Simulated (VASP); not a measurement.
# ZrO2 (a.b) (Fm-3m) in VASP: further runs

Runs on ZrO2 (a.b). Level: PBEsol. Tasks: single point.

Everything below comes from runs of VASP 6.6.1. Logs are shortened: lines on timing, memory, paths and dates and some standing lists are left out, and cuts for length are marked.

## Step 1: The cell of the first run

Symmetry: Fm-3m, No. 225, cubic system. Conventional cell: a = 5.064 Å, b = 5.064 Å, c = 5.064 Å, α = 90.00°, β = 90.00°, γ = 90.00°. Zr (site symmetry m-3m) has 8 O at 2.19 Å within 2.9 Å. Within 2.9 Å of O (site symmetry -43m) lie 4 Zr at 2.19 Å and 6 O at 2.53 Å.

## Step 2: Single point, PBEsol

Contents of INCAR:

```
SYSTEM = ZrO2
ALGO = Normal
EDIFF = 1E-6
ENCUT = 600
GGA = PS
GGA_COMPAT = .False.
ISIF = 2
ISMEAR = 0
LASPH = .True.
LCHARG = .False.
LREAL = .False.
LWAVE = .False.
NBANDS = 19
NELM = 120
PREC = Accurate
SIGMA = 0.02
```

Contents of KPOINTS:

```
k-points
0
Gamma
  8 8 8
  0 0 0
```

Contents of POSCAR:

```
ZrO2
1.0
    0.0000000000      2.5321771581      2.5321771581
    2.5321771581      0.0000000000      2.5321771581
    2.5321771581      2.5321771581      0.0000000000
Zr O
1 2
Direct
    0.0000000000      0.0000000000      0.0000000000
    0.2500000000      0.2500000000      0.2500000000
    0.7500000000      0.7500000000      0.7500000000
```

Potentials or basis: VASP PAW PBE potentials, release 64 (Zr_sv, O).

On the command line:

```bash
> cat potpaw_PBE.64/Zr_sv/POTCAR potpaw_PBE.64/O/POTCAR > POTCAR
> mpirun -np 1 vasp_std > vasp.out
```

OUTCAR:

```text
SYSTEM = ZrO2
   EDIFF = 1E-6
   ENCUT = 600
   GGA = PS
   ISIF = 2
   ISMEAR = 0
   LASPH = .True.
   LREAL = .False.
   NELM = 120
   PREC = Accurate

 ion  position               nearest neighbor table
   1  0.000  0.000  0.000-   2 2.19   3 2.19   3 2.19   3 2.19   3 2.19   2 2.19   2 2.19   2 2.19

   2  0.250  0.250  0.250-   1 2.19   1 2.19   1 2.19   1 2.19
   3  0.750  0.750  0.750-   1 2.19   1 2.19   1 2.19   1 2.19

  LATTYP: Found a face centered cubic cell.
 ALAT       =     5.0643543162

  Lattice vectors:

 A1 = (   0.0000000000,   2.5321771581,   2.5321771581)
 A2 = (   2.5321771581,   0.0000000000,   2.5321771581)
 A3 = (   2.5321771581,   2.5321771581,   0.0000000000)

Analysis of symmetry for initial positions (statically):
=====================================================================
 Subroutine PRICEL returns:
 Original cell was already a primitive cell.

 Routine SETGRP: Setting up the symmetry group for a
 face centered cubic supercell.

 Subroutine GETGRP returns: Found 48 space group operations
 (whereof 48 operations were pure point group operations)
 out of a pool of 48 trial point group operations.

The static configuration has the point symmetry O_h .

Analysis of symmetry for dynamics (positions and initial velocities):
=====================================================================
 Subroutine PRICEL returns:
 Original cell was already a primitive cell.

 Routine SETGRP: Setting up the symmetry group for a
 face centered cubic supercell.

 Subroutine GETGRP returns: Found 48 space group operations
 (whereof 48 operations were pure point group operations)
 out of a pool of 48 trial point group operations.

The dynamic configuration has the point symmetry O_h .

 Subroutine INISYM returns: Found 48 space group operations
 (whereof 48 operations are pure point group operations),
 and found     1 'primitive' translations

----------------------------------------------------------------------------------------

                                     Primitive cell

  volume of cell :      32.4722

  direct lattice vectors                    reciprocal lattice vectors
     0.000000000  2.532177158  2.532177158    -0.197458538  0.197458538  0.197458538
[... 79 lines left out ...]
   PREC   = accura    normal or accurate (medium, high low for compatibility)
   ISTART =      0    job   : 0-new  1-cont  2-samecut
   ICHARG =      2    charge: 1-file 2-atom 10-const
   ISPIN  =      1    spin polarized calculation?
   LNONCOLLINEAR =      F non collinear calculations
   LSORBIT =      F    spin-orbit coupling
   LASPH  =      T    aspherical Exc in radial PAW
   ENCUT  =  600.0 eV  44.10 Ry    6.64 a.u.   7.15  7.15  7.15*2*pi/ulx,y,z
   NELM   =    120;   NELMIN=  2; NELMDL= -5     # of ELM steps
   EDIFF  = 0.1E-05   stopping-criterion for ELM
   LREAL  =      F    real-space projection
   EDIFFG = 0.1E-04   stopping-criterion for IOM
   NSW    =      0    number of steps for IOM
   IBRION =     -1    ionic relax: 0-MD 1-quasi-New 2-CG
   NFREE  =      0    steps in history (QN), initial steepest desc. (CG)
   ISIF   =      2    stress and relaxation
   ISYM   =      2    0-nonsym 1-usesym 2-fastsym
   POTIM  = 0.5000    time-step for ionic-motion
   TEBEG  =    0.0;   TEEND  =   0.0 temperature during run
   PSTRESS=    0.0 pullay stress
   NELECT =      24.0000    total number of electrons
   NUPDOWN=      -1.0000    fix difference up-down
   EMIN   =  10.00;   EMAX   =-10.00  energy-range for DOS
   EFERMI =   0.00;   METHOD = LEGACY
   ISMEAR =     0;   SIGMA  =   0.02  broadening in eV -4-tet -1-fermi 0-gaus
   EFERMI_NEDOS =   21; number of points for ismear=-14 and -15
   IALGO  =     38    algorithm
   IMIX   =      4    mixing-type and parameters
     AMIX     =   0.40;   BMIX     =  1.00
     AMIX_MAG =   1.60;   BMIX_MAG =  1.00
  volume/ion in A,a.u.               =      10.82        73.04
  Fermi-wavevector in a.u.,A,eV,Ry     =   1.480157  2.797091 29.808530  2.190865
  Thomas-Fermi vector in A             =   2.594226
   LORBIT       =      0    0 simple, 1 ext, 2 COOP (PROOUT), +10 PAW based schemes
   GGA     = PS    functional components
   LHFCALC =     F    Hartree Fock is set to
   AEXX    =    0.0000 exact exchange contribution
   IVDW    =     0    specifies the selected vdW correction
   LEPSILON=     F    determine dielectric tensor
   LRPA    =     F    only Hartree local field effects (RPA)
 non-spin polarized calculation
 Gauss-broadening in eV      SIGMA  =   0.02
  energy-cutoff  :      600.00
  volume of cell :       32.47
 maximum number of plane-waves:      1106
 NGX is ok and might be reduce to    30
   NGX = 15   NGY = 15   NGZ = 15

 number of electron      23.9999997 magnetization

 Free energy of the ion-electron system (eV)
  ---------------------------------------------------
  ext. energy  EPLUGINS =         0.00000000
  ---------------------------------------------------
  free energy    TOTEN  =       -29.92924043 eV

  energy without entropy =      -29.92924043  energy(sigma->0) =      -29.92924043

 E-fermi :   7.5135     XC(G=0): -12.1385

 val. band max:        7.2593184076   @ k =   0.5000   0.5000   0.0000
 cond. band min:      10.5822182154   @ k =   0.0000   0.0000   0.0000
 fundamental gap:      3.3228998078
 Fermi energy:         7.5134821565

 k-point     1 :       0.0000    0.0000    0.0000
  band No.  band energies     occupation
      1     -40.6192      2.00000
      2     -18.4828      2.00000
      3     -18.4828      2.00000
      4     -18.4828      2.00000
      5     -10.9529      2.00000
      6      -8.2854      2.00000
[... 505 lines left out ...]
      6      -8.8704      2.00000
[... 11 lines left out ...]
     18      17.8256      0.00000
     19      21.9105      0.00000

 [... further k-points ...]
[... 5 lines left out ...]
  --------------------------------------------------------------------------------------
  -------------------------------------------------------------------------------------
  Total        0.0404293      0.0404293      0.0404293      0.0000000     -0.0000000      0.0000000
  in kB        1.9947768      1.9947768      1.9947768      0.0000000     -0.0000000      0.0000000
  external PRESSURE =       1.9947768 kB  Pullay stress =       0.0000000 kB

 VOLUME and BASIS-vectors are now :
 -----------------------------------------------------------------------------
  energy-cutoff  :      600.00
  volume of cell :       32.47
      direct lattice vectors                 reciprocal lattice vectors
     0.000000000  2.532177158  2.532177158    -0.197458538  0.197458538  0.197458538
     2.532177158  0.000000000  2.532177158     0.197458538 -0.197458538  0.197458538
     2.532177158  2.532177158  0.000000000     0.197458538  0.197458538 -0.197458538

 POSITION                                       TOTAL-FORCE (eV/Angst)
 -----------------------------------------------------------------------------------
      0.00000      0.00000      0.00000         0.000000     -0.000000      0.000000
      1.26609      1.26609      1.26609         0.000000     -0.000000     -0.000000
      3.79827      3.79827      3.79827        -0.000000      0.000000      0.000000
 -----------------------------------------------------------------------------------
    total drift:                                0.000000     -0.000000      0.000000

  FREE ENERGIE OF THE ION-ELECTRON SYSTEM (eV)
  ---------------------------------------------------
  free  energy   TOTEN  =       -29.9292404292 eV

  energy  without entropy=      -29.9292404292  energy(sigma->0) =      -29.92924043
```

It took 26 s on 1 thread of Intel Xeon Platinum 8259CL at 2.50GHz (Skylake/Cascade Lake), shared host; peak memory 0.17 GiB.

What came out:

```yaml
Free_energy: -29.9292 eV
Pressure: 0.2 GPa
Band_gap_on_the_k_mesh: 3.32 eV, indirect (least direct gap 3.76 eV)
```

Levels at points of the mesh, in eV from the valence-band top:
```tsv
k point	band 9	band 10	band 11	band 12	band 13	band 14	band 15	band 16
(0.00, 0.00, 0.00)	-5.37	-0.55	-0.55	-0.55	3.32	3.32	6.48	9.59
(0.50, 0.00, 0.00)	-2.60	-2.52	-1.67	-1.67	4.00	4.00	6.23	8.64
(0.50, 0.50, 0.00)	-3.21	-1.55	-1.55	0.00	3.76	4.78	5.96	7.42
```

Caveat: the PAW data sets were made with another functional, which shifts forces and pressure a little.

## Step 3: Single point, PBEsol

Contents of INCAR:

```
  PREC = Accurate
  ENCUT = 600
  EDIFF = 1E-6
  ISMEAR = 0
  SIGMA = 0.02
  LREAL = F
  LASPH = T
  NELM = 120
  ALGO = Normal
  ISIF = 2
  LWAVE = F
  LCHARG = F
  GGA = PS
  NBANDS = 19
  GGA_COMPAT = F
```

Contents of KPOINTS:

```
regular mesh
0
Gamma
  8 8 8
```

POSCAR is that of step 2.

Potentials or basis: VASP PAW PBE potentials, release 64 (Zr_sv, O).

On the command line:

```bash
> cat potpaw_PBE.64/Zr_sv/POTCAR potpaw_PBE.64/O/POTCAR > POTCAR
> mpirun -np 1 vasp_std > vasp.out
```

It took 26 s on 1 thread of Intel Xeon Platinum 8259CL at 2.50GHz (Skylake/Cascade Lake), shared host; peak memory 0.17 GiB.

Results (log left out):

```yaml
Free_energy: -29.9292 eV
Pressure: 0.2 GPa
Band_gap_on_the_k_mesh: 3.32 eV, indirect (least direct gap 3.76 eV)
```

Levels at points of the mesh, in eV from the valence-band top:
```
           k point  band 9  band 10  band 11  band 12  band 13  band 14  band 15  band 16
(0.00, 0.00, 0.00)   -5.37    -0.55    -0.55    -0.55     3.32     3.32     6.48     9.59
(0.50, 0.00, 0.00)   -2.60    -2.52    -1.67    -1.67     4.00     4.00     6.23     8.64
(0.50, 0.50, 0.00)   -3.21    -1.55    -1.55     0.00     3.76     4.78     5.96     7.42
```

Caveat: the PAW data sets were made with another functional, which shifts forces and pressure a little. A k mesh can miss the band edges.
